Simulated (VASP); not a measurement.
Write the native input for VASP 6.6.1 that does the following.

```yaml
Task: electric field gradients
Functional: PBE
Potentials_or_basis: VASP PAW PBE potentials, release 64 (Mg, Si, O)
Cutoff: 520 eV
k_mesh: 7 × 7 × 4
Occupations: fermi-dirac, width 0.05 eV
Spin: no spin polarisation
Dipole_correction: no
Further_INCAR_settings: ALGO = Normal; EDIFF = 1e-08; NBANDS = 47
```

The structure of Mg3Si2O9 lies in POSCAR:

```
Mg3Si2O9
1.0
    5.3329984938      0.0000000000      0.0000000000
   -2.6664992469      4.6185121740      0.0000000000
    0.0000000000      0.0000000000      7.3240000000
Mg Si O
3 2 9
Direct
    0.3327050000      0.0000000000      0.4560000000
    0.0000000000      0.3327050000      0.4560000000
    0.6672950000      0.6672950000      0.4560000000
    0.3333333333      0.6666666667      0.0770000000
    0.6666666667      0.3333333333      0.0770000000
    0.3333333333      0.6666666667      0.2918000000
    0.6666666667      0.3333333333      0.2918000000
    0.5010050000      0.0000000000      0.9930000000
    0.0000000000      0.5010050000      0.9930000000
    0.4989950000      0.4989950000      0.9930000000
    0.6620050000      0.0000000000      0.5920000000
    0.0000000000      0.6620050000      0.5920000000
    0.3379950000      0.3379950000      0.5920000000
    0.0000000000      0.0000000000      0.3030000000
```

The input as run:

INCAR

```
SYSTEM = Mg3Si2O9
ALGO = Normal ; EDIFF = 1E-8
ENCUT = 520 ; GGA = PE
ISIF = 2 ; ISMEAR = -1
LASPH = .TRUE. ; LCHARG = .FALSE.
LEFG = .TRUE. ; LREAL = .FALSE.
LWAVE = .FALSE. ; NBANDS = 47
NELM = 100 ; PREC = Accurate
SIGMA = 0.05
```

KPOINTS

```
k-points
0
G
  7 7 4
  0 0 0
```

Potentials or basis: VASP PAW PBE potentials, release 64 (Mg, Si, O).

Run with:

```sh
$ cat potpaw_PBE.64/Mg/POTCAR potpaw_PBE.64/Si/POTCAR potpaw_PBE.64/O/POTCAR > POTCAR
$ mpirun -np 1 vasp_std > vasp.out
```

Results of the run:

| Property | Result |
| --- | --- |
| Pressure | 0.7 GPa |
| Largest force | 3.100 eV/Å |
| Band gap on the k mesh | zero (band 34 reaches 0.00 eV, above the bottom of band 35 at -0.19 eV) |

Caveat: without QUAD_EFG the Cq values of the log hold for a quadrupole moment of 1 mb, not for the nuclei; forces of over 1 eV/Å act on the atoms, so gaps and moduli don't describe the material at rest.

Run time: 6.9 min on 1 thread of Intel(R) Xeon(R) Platinum 8488C (Sapphire Rapids), with other jobs on the host, peak memory 0.38 GiB.
